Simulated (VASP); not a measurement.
GeSb2Te4, 7 atoms in the cell. Symmetry: R3m, No. 160, trigonal system. The conventional cell has a = 7.535 Å, b = 7.535 Å, c = 20.713 Å, α = 90.00°, β = 90.00°, γ = 120.00°. Ge (site symmetry 3m) has 3 Te at 2.74 Å and 1 Sb at 3.69 Å within 3.7 Å. Sb (site symmetry 3m) has 1 Sb at 2.85 Å and 3 Te at 2.98 Å and 1 Ge at 3.69 Å within 3.8 Å. Sb (site symmetry 3m) has 1 Sb at 2.85 Å and 3 Te at 2.96 Å within 3.8 Å. Within 5.1 Å of Te (site symmetry 3m) lie 6 Te at 3.77 Å and 6 Sb at 4.72 to 4.88 Å and 4 Ge at 4.73 to 5.05 Å. Te (site symmetry m) has 1 Ge at 2.74 Å and 2 Sb at 2.96 to 2.98 Å within 3.6 Å. The cell was generated, and may not be a known phase.

| Item | Value |
| --- | --- |
| Program | VASP 6.6.1 |
| Task | single point |
| Functional | PBE |
| Potentials or basis | VASP PAW PBE potentials, release 64 (Ge_d, Sb, Te) |
| Cutoff | 500 eV |
| k mesh | 3 × 3 × 3 |
| Occupations | gaussian, width 0.2 eV |
| Spin | no spin polarisation |
| Dipole correction | no |
| Further INCAR settings | ALGO = Normal; EDIFF = 1e-06; NBANDS = 33 |

Potentials or basis: VASP PAW PBE potentials, release 64 (Ge_d, Sb, Te).

The run is started by

```sh
$ cat potpaw_PBE.64/Ge_d/POTCAR potpaw_PBE.64/Sb/POTCAR potpaw_PBE.64/Te/POTCAR > POTCAR
$ mpirun -np 1 vasp_std > vasp.out
```

Hardware: 1 thread of Intel Xeon 8481C, with other jobs on the host.

Question: How long does it take, and how much memory?

Answer: It took 96 s on 1 thread of Intel Xeon 8481C, on a shared host, peak memory 0.52 GiB. Counts: scf iterations 14, k points 6.
